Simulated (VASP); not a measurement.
# Cd3TeO2 (P6/mmm) in VASP: further runs

Cd3TeO2 is run at these levels: PBE; tasks: single point, relaxation of cell and atoms.

Everything below comes from runs of VASP 6.6.1. Logs are shortened: lines on timing, memory, paths and dates and some standing lists are left out, and cuts for length are marked.

### Step 1. The cell of the first run

It takes space group P6/mmm (No. 191, hexagonal). Conventional cell: a = 6.366 Å, b = 6.366 Å, c = 3.142 Å, α = 90.00°, β = 90.00°, γ = 120.00°. Cd (site symmetry mmm) has 4 O at 2.42 Å and 6 Cd at 3.14 to 3.18 Å within 3.2 Å. Within 4.1 Å of Te (site symmetry 6/mmm) lie 2 Te at 3.14 Å and 12 Cd at 3.55 Å and 6 O at 3.68 Å. Within 3.2 Å of O (site symmetry -6m2) lie 6 Cd at 2.42 Å and 2 O at 3.14 Å.

The cell was generated, and may not be a known phase.

### Step 2. Single point, PBE

The input, INCAR:

```
SYSTEM = Cd3TeO2
PREC = Accurate
ENCUT = 520
EDIFF = 1E-6
ISMEAR = 0
SIGMA = 0.1
LREAL = .FALSE.
LASPH = .TRUE.
NELM = 80
ALGO = Normal
ISIF = 2
LWAVE = .FALSE.
LCHARG = .FALSE.
GGA = PE
NBANDS = 36
```

The input, KPOINTS:

```
regular mesh
0
G
  6 6 12
  0 0 0
```

The input, POSCAR:

```
Cd3TeO2
1.0
    6.3657039615      0.0000000000      0.0000000000
   -3.1828519808      5.5128613437      0.0000000000
    0.0000000000      0.0000000000      3.1423080261
Cd Te O
3 1 2
Direct
    0.0000000000      0.5000000000      0.5000000000
    0.5000000000      0.0000000000      0.5000000000
    0.5000000000      0.5000000000      0.5000000000
    0.0000000000      0.0000000000      0.0000000000
    0.6666666667      0.3333333333      0.0000000000
    0.3333333333      0.6666666667      0.0000000000
```

Potentials or basis: VASP PAW PBE potentials, release 64 (Cd, Te, O).

The run is started by

```
cat potpaw_PBE.64/Cd/POTCAR potpaw_PBE.64/Te/POTCAR potpaw_PBE.64/O/POTCAR > POTCAR
mpirun -np 1 vasp_std > vasp.out
```

OUTCAR:

```text
SYSTEM = Cd3TeO2
   PREC = Accurate
   ENCUT = 520
   EDIFF = 1E-6
   ISMEAR = 0
   LREAL = .FALSE.
   LASPH = .TRUE.
   NELM = 80
   ISIF = 2
   GGA = PE

 ion  position               nearest neighbor table
   1  0.000  0.500  0.500-   5 2.42   6 2.42   5 2.42   6 2.42   3 3.18   3 3.18   2 3.18   2 3.18
                             4 3.55   4 3.55   4 3.55   4 3.55
   2  0.500  0.000  0.500-   5 2.42   6 2.42   5 2.42   6 2.42   1 3.18   1 3.18   3 3.18   3 3.18
                             4 3.55   4 3.55   4 3.55   4 3.55
   3  0.500  0.500  0.500-   5 2.42   6 2.42   5 2.42   6 2.42   1 3.18   1 3.18   2 3.18   2 3.18
                             4 3.55   4 3.55   4 3.55   4 3.55
   4  0.000  0.000  0.000-   2 3.55   2 3.55   2 3.55   2 3.55   3 3.55   3 3.55   3 3.55   3 3.55
                             1 3.55   1 3.55   1 3.55   1 3.55
   5  0.667  0.333  0.000-   1 2.42   1 2.42   2 2.42   2 2.42   3 2.42   3 2.42
   6  0.333  0.667  0.000-   1 2.42   1 2.42   2 2.42   2 2.42   3 2.42   3 2.42

  LATTYP: Found a hexagonal cell.
 ALAT       =     6.3657039615
 C/A-ratio  =     0.4936308765

  Lattice vectors:

 A1 = (   6.3657039615,   0.0000000000,   0.0000000000)
 A2 = (  -3.1828519808,   5.5128613437,   0.0000000000)
 A3 = (   0.0000000000,   0.0000000000,   3.1423080261)

Analysis of symmetry for initial positions (statically):
=====================================================================
 Subroutine PRICEL returns:
 Original cell was already a primitive cell.

 Routine SETGRP: Setting up the symmetry group for a
 hexagonal supercell.

 Subroutine GETGRP returns: Found 24 space group operations
 (whereof 24 operations were pure point group operations)
 out of a pool of 24 trial point group operations.

The static configuration has the point symmetry D_6h.

Analysis of symmetry for dynamics (positions and initial velocities):
=====================================================================
 Subroutine PRICEL returns:
 Original cell was already a primitive cell.

 Routine SETGRP: Setting up the symmetry group for a
 hexagonal supercell.

 Subroutine GETGRP returns: Found 24 space group operations
 (whereof 24 operations were pure point group operations)
 out of a pool of 24 trial point group operations.

The dynamic configuration has the point symmetry D_6h.

 Subroutine INISYM returns: Found 24 space group operations
 (whereof 24 operations are pure point group operations),
 and found     1 'primitive' translations

----------------------------------------------------------------------------------------

                                     Primitive cell

  volume of cell :     110.2738

  direct lattice vectors                    reciprocal lattice vectors
     6.365703962  0.000000000  0.000000000     0.157091817  0.090697003  0.000000000
    -3.182851981  5.512861344  0.000000000     0.000000000  0.181394005  0.000000000
     0.000000000  0.000000000  3.142308026     0.000000000  0.000000000  0.318237420

  length of vectors
     6.365703962  6.365703962  3.142308026     0.181394005  0.181394005  0.318237420

  position of ions in fractional coordinates (direct lattice)
     0.000000000  0.500000000  0.500000000
     0.500000000  0.000000000  0.500000000
     0.500000000  0.500000000  0.500000000
     0.000000000  0.000000000  0.000000000
     0.666666667  0.333333333  0.000000000
     0.333333333  0.666666667  0.000000000

  ion indices of the primitive-cell ions
   primitive index   ion index
                 1           1
                 2           2
                 3           3
                 4           4
                 5           5
                 6           6

----------------------------------------------------------------------------------------

 KPOINTS: regular mesh

Automatic generation of k-mesh.
 Grid dimensions read from file:
 generate k-points for:    6    6   12

 Generating k-lattice:

  Cartesian coordinates                     Fractional coordinates (reciprocal lattice)
     0.026181969  0.015116167  0.000000000     0.166666667 -0.000000000  0.000000000
     0.000000000  0.030232334  0.000000000     0.000000000  0.166666667  0.000000000
     0.000000000  0.000000000  0.026519785     0.000000000  0.000000000  0.083333333

  Length of vectors
     0.030232334  0.030232334  0.026519785

  Shift w.r.t. Gamma in fractional coordinates (k-lattice)
     0.000000000  0.000000000  0.000000000

 Subroutine IBZKPT returns following result:
 ===========================================

 Found     49 irreducible k-points:

 Following reciprocal coordinates:
            Coordinates               Weight
  0.000000  0.000000  0.000000      1.000000
  0.166667  0.000000  0.000000      6.000000
  0.333333  0.000000  0.000000      6.000000
  0.500000  0.000000  0.000000      3.000000
  0.166667  0.166667  0.000000      6.000000
  0.333333  0.166667  0.000000     12.000000
[... 16 lines left out ...]
  0.166667  0.000000  0.250000     12.000000
  0.333333  0.000000  0.250000     12.000000
 [... further k-points ...]
   k-points           NKPTS =     49   k-points in BZ     NKDIM =     49   number of bands    NBANDS=     36
   number of dos      NEDOS =    301   number of ions     NIONS =      6
   total plane-waves  NPLWV =  55296
   dimension x,y,z NGX =    48 NGY =   48 NGZ =   24
   dimension x,y,z NGXF=    96 NGYF=   96 NGZF=   48
   ions per type =               3   1   2
   NGX,Y,Z   is equivalent  to a cutoff of  12.54, 12.54, 12.70 a.u.
   NGXF,Y,Z  is equivalent  to a cutoff of  25.07, 25.07, 25.39 a.u.
 SYSTEM =  Cd3TeO2
   PREC   = accura    normal or accurate (medium, high low for compatibility)
   ISTART =      0    job   : 0-new  1-cont  2-samecut
   ICHARG =      2    charge: 1-file 2-atom 10-const
   ISPIN  =      1    spin polarized calculation?
   LNONCOLLINEAR =      F non collinear calculations
   LSORBIT =      F    spin-orbit coupling
   LASPH  =      T    aspherical Exc in radial PAW
   ENCUT  =  520.0 eV  38.22 Ry    6.18 a.u.  11.84 11.84  5.84*2*pi/ulx,y,z
   NELM   =     80;   NELMIN=  2; NELMDL= -5     # of ELM steps
   EDIFF  = 0.1E-05   stopping-criterion for ELM
   LREAL  =      F    real-space projection
   EDIFFG = 0.1E-04   stopping-criterion for IOM
   NSW    =      0    number of steps for IOM
   IBRION =     -1    ionic relax: 0-MD 1-quasi-New 2-CG
   NFREE  =      0    steps in history (QN), initial steepest desc. (CG)
   ISIF   =      2    stress and relaxation
   ISYM   =      2    0-nonsym 1-usesym 2-fastsym
   POTIM  = 0.5000    time-step for ionic-motion
   TEBEG  =    0.0;   TEEND  =   0.0 temperature during run
   PSTRESS=    0.0 pullay stress
   NELECT =      54.0000    total number of electrons
   NUPDOWN=      -1.0000    fix difference up-down
   EMIN   =  10.00;   EMAX   =-10.00  energy-range for DOS
   EFERMI =   0.00;   METHOD = LEGACY
   ISMEAR =     0;   SIGMA  =   0.10  broadening in eV -4-tet -1-fermi 0-gaus
   EFERMI_NEDOS =   21; number of points for ismear=-14 and -15
   IALGO  =     38    algorithm
   IMIX   =      4    mixing-type and parameters
     AMIX     =   0.40;   BMIX     =  1.00
     AMIX_MAG =   1.60;   BMIX_MAG =  1.00
  volume/ion in A,a.u.               =      18.38       124.03
  Fermi-wavevector in a.u.,A,eV,Ry     =   1.290373  2.438452 22.654557  1.665063
  Thomas-Fermi vector in A             =   2.422209
   LORBIT       =      0    0 simple, 1 ext, 2 COOP (PROOUT), +10 PAW based schemes
   GGA     = PE    functional components
   LHFCALC =     F    Hartree Fock is set to
   AEXX    =    0.0000 exact exchange contribution
   IVDW    =     0    specifies the selected vdW correction
   LEPSILON=     F    determine dielectric tensor
   LRPA    =     F    only Hartree local field effects (RPA)
 non-spin polarized calculation
 Gauss-broadening in eV      SIGMA  =   0.10
  energy-cutoff  :      520.00
  volume of cell :      110.27
 maximum number of plane-waves:      3006
 NGX is ok and might be reduce to    48

 number of electron      53.9999984 magnetization

 Free energy of the ion-electron system (eV)
  ---------------------------------------------------
  ext. energy  EPLUGINS =         0.00000000
  ---------------------------------------------------
  free energy    TOTEN  =       -18.27183913 eV

  energy without entropy =      -18.26951207  energy(sigma->0) =      -18.27067560

 E-fermi :   4.3509     XC(G=0): -10.6974

 val. band max:        4.2262459463   @ k =   0.5000   0.0000   0.1667
 cond. band min:       4.4408455208   @ k =   0.5000   0.0000   0.5000
 fundamental gap:      0.2145995745
 Fermi energy:         4.3508575679

 k-point     1 :       0.0000    0.0000    0.0000
  band No.  band energies     occupation
      1     -14.3706      2.00000
      2     -13.9981      2.00000
      3      -7.8569      2.00000
      4      -5.1879      2.00000
      5      -5.1532      2.00000
      6      -5.1532      2.00000
[... 28 lines left out ...]
     35      12.1458      0.00000
     36      13.3896      0.00000

 k-point     2 :       0.1667    0.0000    0.0000
  band No.  band energies     occupation
      1     -14.3490      2.00000
      2     -14.0207      2.00000
      3      -7.8402      2.00000
      4      -5.1676      2.00000
      5      -5.1300      2.00000
      6      -5.1234      2.00000
[... 28 lines left out ...]
     35      12.1734      0.00000
     36      13.6403      0.00000

 k-point     3 :       0.3333    0.0000    0.0000
  band No.  band energies     occupation
      1     -14.2930      2.00000
      2     -14.0787      2.00000
      3      -7.8066      2.00000
      4      -5.1281      2.00000
      5      -5.1120      2.00000
      6      -5.0626      2.00000
[... 28 lines left out ...]
     35      12.1965      0.00000
     36      13.5981      0.00000

 k-point     4 :       0.5000    0.0000    0.0000
  band No.  band energies     occupation
      1     -14.2478      2.00000
      2     -14.1250      2.00000
      3      -7.7896      2.00000
      4      -5.1090      2.00000
      5      -5.1089      2.00000
      6      -5.0511      2.00000
[... 28 lines left out ...]
     35      12.2064      0.00000
     36      12.4179      0.00000

 k-point     5 :       0.1667    0.1667    0.0000
  band No.  band energies     occupation
      1     -14.3095      2.00000
      2     -14.0616      2.00000
      3      -7.8152      2.00000
      4      -5.1332      2.00000
      5      -5.1134      2.00000
      6      -5.0773      2.00000
[... 655 lines left out ...]
 k-point    22 :       0.0000    0.0000    0.2500
  band No.  band energies     occupation
      1     -14.1131      2.00000
      2     -13.9813      2.00000
      3      -7.0456      2.00000
      4      -5.1993      2.00000
      5      -5.0097      2.00000
      6      -5.0097      2.00000
[... 28 lines left out ...]
     35      11.9336      0.00000
     36      11.9336      0.00000

 k-point    23 :       0.1667    0.0000    0.2500
  band No.  band energies     occupation
      1     -14.1046      2.00000
      2     -13.9885      2.00000
      3      -7.0393      2.00000
      4      -5.1825      2.00000
      5      -5.0068      2.00000
      6      -4.9617      2.00000
[... 28 lines left out ...]
     35      11.3602      0.00000
     36      11.9667      0.00000

 k-point    24 :       0.3333    0.0000    0.2500
  band No.  band energies     occupation
      1     -14.0831      2.00000
      2     -14.0075      2.00000
      3      -7.0271      2.00000
      4      -5.1543      2.00000
      5      -4.9796      2.00000
      6      -4.8476      2.00000
[... 28 lines left out ...]
     35      10.8338      0.00000
     36      11.7344      0.00000

 [... further k-points ...]

------------------------ aborting loop because EDIFF is reached ----------------------------------------

  FORCE on cell =-STRESS in cart. coord.  units (eV):
  Direction    XX          YY          ZZ          XY          YZ          ZX
  --------------------------------------------------------------------------------------
  -------------------------------------------------------------------------------------
  Total        0.3339969      0.3339969      0.4270155     -0.0000000     -0.0000000      0.0000000
  in kB        4.8526697      4.8526697      6.2041451     -0.0000000     -0.0000000      0.0000000
  external PRESSURE =       5.3031615 kB  Pullay stress =       0.0000000 kB

 VOLUME and BASIS-vectors are now :
 -----------------------------------------------------------------------------
  energy-cutoff  :      520.00
  volume of cell :      110.27
      direct lattice vectors                 reciprocal lattice vectors
     6.365703962  0.000000000  0.000000000     0.157091817  0.090697003  0.000000000
    -3.182851981  5.512861344  0.000000000     0.000000000  0.181394005  0.000000000
     0.000000000  0.000000000  3.142308026     0.000000000  0.000000000  0.318237420

 POSITION                                       TOTAL-FORCE (eV/Angst)
 -----------------------------------------------------------------------------------
     -1.59143      2.75643      1.57115        -0.000000      0.000000      0.000000
      3.18285      0.00000      1.57115        -0.000000      0.000000      0.000000
      1.59143      2.75643      1.57115        -0.000000      0.000000      0.000000
      0.00000      0.00000      0.00000        -0.000000      0.000000      0.000000
      3.18285      1.83762      0.00000         0.000000     -0.000000      0.000000
     -0.00000      3.67524      0.00000        -0.000000      0.000000      0.000000
 -----------------------------------------------------------------------------------
    total drift:                               -0.000000      0.000000     -0.000000

  FREE ENERGIE OF THE ION-ELECTRON SYSTEM (eV)
  ---------------------------------------------------
  free  energy   TOTEN  =       -18.2718391304 eV

  energy  without entropy=      -18.2695120656  energy(sigma->0) =      -18.27067560
```

Wall time 3.2 min (1 thread of Intel Xeon Platinum 8259CL at 2.50GHz (Skylake/Cascade Lake), shared host); peak memory 0.33 GiB.

Results:

* Free energy: -18.2718 eV
* Pressure: 0.5 GPa
* Band gap on the k mesh: zero (bands 27 and 28 overlap by 0.55 eV)

Stress tensor (GPa, compression positive):
```
0.49 0.00 0.00
0.00 0.49 0.00
0.00 0.00 0.62
```

Caveat: semilocal functionals underestimate gaps, and a narrow one can read as zero; spin-orbit coupling is left out, which moves the levels of the heavy elements.

(Part 1 of 2 ends here.)

The gap in the log of VASP goes by the Fermi energy; the results here count the filled bands.